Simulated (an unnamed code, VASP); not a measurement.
Ir in VASP and in the unnamed code

```
Ir
1.0
     0.00000    1.90609    1.90609
     1.90609    0.00000    1.90609
     1.90609    1.90609    0.00000
Ir
1
Cartesian
  0.0000 0.0000 0.0000
```

Alike in both runs: task single point; functional LDA; k mesh 14 × 14 × 14; occupations fermi-dirac, width 0.1 eV; no spin polarisation.

|  | VASP | unnamed code |
| --- | --- | --- |
| version | VASP 6.6.1 | unnamed code |
| potentials or method | VASP PAW LDA potentials, release 64 (Ir), cutoff 520 eV | plane waves (420 eV) with PAW, scalar-relativistic |
| valence electrons in the cell | 9 | 17 |

|  | VASP | unnamed code | unnamed code less VASP |
| --- | --- | --- | --- |
| pressure (GPa) | 2.6 | 0.0 | -2.60 |

LDA's correlation is that of Perdew and Zunger in VASP and of Perdew and Wang (1992) in the unnamed code. VASP's potentials hold 9 valence electrons a cell and the unnamed code's 17, so a difference there can come from the potentials and not from the codes.

Spin-orbit coupling is off throughout.

Cost of the runs:

|  | VASP | unnamed code |
| --- | --- | --- |
| wall time | not given | 0.61 s |
| run on | 1 core | 2 threads |
| processor | Intel Xeon 6975P-C | Arm Neoverse V2 |
| launch command | `mpirun -np 1 vasp_std > vasp.out` | `dft run input.yaml --threads 2 --pin off --max-ram 5120MiB --backend cpu --events-out ev --progress --plain --runs-dir out` |

Each time is that of a single run on a host shared with other jobs, which can slow it. A time includes anything else that the run computed. The unnamed code was a development build.
